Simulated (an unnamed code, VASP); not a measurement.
## One calculation of Si, two programs

Contents of INCAR:

```
SYSTEM = Si
PREC     = Accurate       ! precision mode
ENCUT    = 520            ! plane-wave cutoff, eV
EDIFF    = 1E-6           ! SCF threshold, eV
ISMEAR   = 0              ! smearing method
SIGMA    = 0.03           ! smearing width, eV
LREAL    = .False.        ! projectors in reciprocal space
LASPH    = .True.         ! aspherical terms in the spheres
NELM     = 60             ! most SCF steps
ALGO     = Normal         ! electronic algorithm
ISIF     = 2              ! what is computed and relaxed
LWAVE    = .False.        ! write WAVECAR
LCHARG   = .False.        ! write CHGCAR
GGA      = CA             ! functional
NBANDS   = 16             ! bands
```

KPOINTS

```
Automatic mesh
0
Gamma
  12 12 6
  0 0 0
```

Contents of POSCAR:

```
Si
1.0
    3.7522730523      0.0000000000      0.0000000000
   -1.8761365262      3.2495637852      0.0000000000
    0.0000000000      0.0000000000      6.4554105591
Si
4
Direct
    0.3333333333      0.6666666667      0.0582655800
    0.6666666667      0.3333333333      0.5582655800
    0.3333333333      0.6666666667      0.4417344200
    0.6666666667      0.3333333333      0.9417344200
```

Input for the unnamed code:

```yaml
crystal:
  lattice:
    - [3.7522730523, 0.0, 0.0]
    - [-1.8761365262, 3.2495637852, 0.0]
    - [0.0, 0.0, 6.4554105591]
  atoms:
    - { symbol: Si, position: [0.3333333333, 0.6666666667, 0.05826558] }
    - { symbol: Si, position: [0.6666666667, 0.3333333333, 0.55826558] }
    - { symbol: Si, position: [0.3333333333, 0.6666666667, 0.44173442] }
    - { symbol: Si, position: [0.6666666667, 0.3333333333, 0.94173442] }
basis:
  ecutwfc: 420
kpoints:
  mp_grid: { grid: [12, 12, 6] }
hamiltonian:
  xc: lda
  pseudopotentials: { kind: paw, paw: { folder: soft_1 } }
scf:
  occupations: { method: gaussian, width: 0.03 }
output:
  forces: true
  stress: true
  eigenvalues: true
```

Alike in both runs: task single point; functional LDA; k mesh 12 × 12 × 6; occupations gaussian, width 0.03 eV; no spin polarisation.

|  | VASP | unnamed code |
| --- | --- | --- |
| version | VASP 6.6.1 | unnamed code |
| potentials or method | VASP PAW LDA potentials, release 64 (Si) | scalar-relativistic, plane waves, PAW |
| plane-wave cutoff (eV) | 520 | 420 |
| valence electrons in the cell | 16 | 16 |

|  | VASP | unnamed code | unnamed code less VASP |
| --- | --- | --- | --- |
| gap on the k mesh at the Fermi level (eV) | 0.47 | 0.47 | -0.003 |
| least direct gap on the mesh (eV) | 1.47 | 1.45 | -0.015 |
| pressure (GPa) | 0.9 | 0.9 | -0.07 |
| traceless stress, the component that is largest in VASP (GPa) | -7.76 | -7.73 | +0.033 |
| rms of the force components (eV/Å) | 0.602 | 0.602 | -0.0001 |

The unnamed code warns that its potentials were made for another functional, while VASP's fit it. LDA's correlation is that of Perdew and Zunger in VASP and of Perdew and Wang (1992) in the unnamed code. Atom by atom the forces differ by 0.000 eV/Å (rms over components).

Run times:

- unnamed code: 4.4 s of wall time on 2 threads of an Arm Neoverse N1, started by `dft run input.yaml --threads 2 --pin off --max-ram 4096MiB --backend cpu --events-out ev --progress --plain --runs-dir out`.

Each run was timed once on a host shared with other jobs, which can slow it. A run may also have computed things that aren't shown. The unnamed code was a development build.
